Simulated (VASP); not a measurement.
Write the native input for VASP 6.6.1 that does the following.

```
Task                   : single point
Functional             : PBE
Potentials or basis    : VASP PAW PBE potentials, release 64 (Ti_sv, O)
Cutoff                 : 520 eV
k mesh                 : 6 × 6 × 10
Occupations            : gaussian, width 0.02 eV
Spin                   : no spin polarisation
Hubbard terms          : Ti d U = 4.0 eV
Dipole correction      : no
Further INCAR settings : ALGO = Normal; EDIFF = 1e-06; NBANDS = 33
```

The structure of TiO2 lies in POSCAR:

```
TiO2
1.0
    4.5011395094      0.0000000000      0.0000000000
    0.0000000000      4.5011395094      0.0000000000
    0.0000000000      0.0000000000      3.0720359414
Ti O
2 4
Direct
    0.5000000000      0.5000000000      0.0000000000
    0.0000000000      0.0000000000      0.5000000000
    0.6948752038      0.6948752038      0.5000000000
    0.8051247962      0.1948752038      0.0000000000
    0.1948752038      0.8051247962      0.0000000000
    0.3051247962      0.3051247962      0.5000000000
```

This cell differs from its parent crystal: biaxial strain in the a-b plane: -3.0 %, then relaxed in part.

These files were run (other wordings do the same):

INCAR

```
SYSTEM = TiO2
  PREC = Accurate
  ENCUT = 520
  EDIFF = 1E-6
  ISMEAR = 0
  SIGMA = 0.02
  LREAL = .FALSE.
  LASPH = .TRUE.
  NELM = 150
  ALGO = Normal
  ISIF = 2
  LWAVE = .FALSE.
  LCHARG = .FALSE.
  LMAXMIX = 4
  LDAU = .TRUE.
  LDAUTYPE = 2
  LDAUL = 2 -1
  LDAUU = 4 0
  LDAUJ = 0 0
  LDAUPRINT = 1
  GGA = PE
  NBANDS = 33
```

KPOINTS

```
regular mesh
0
G
  6 6 10
  0 0 0
```

Potentials or basis: VASP PAW PBE potentials, release 64 (Ti_sv, O).

Command:

```sh
$ cat potpaw_PBE.64/Ti_sv/POTCAR potpaw_PBE.64/O/POTCAR > POTCAR
$ mpirun -np 1 vasp_std > vasp.out
```

It gave:

```json
{
  "Pressure": "12.0 GPa",
  "Largest force": "0.066 eV/Å",
  "Band gap on the k mesh": "2.38 eV, direct"
}
```

Caveat: the cell differs from its parent crystal (biaxial strain in the a-b plane: -3.0 %, then relaxed in part).

Run time: 100 s on 1 thread of Intel Xeon 6975P-C, on a shared host, peak memory 0.23 GiB.
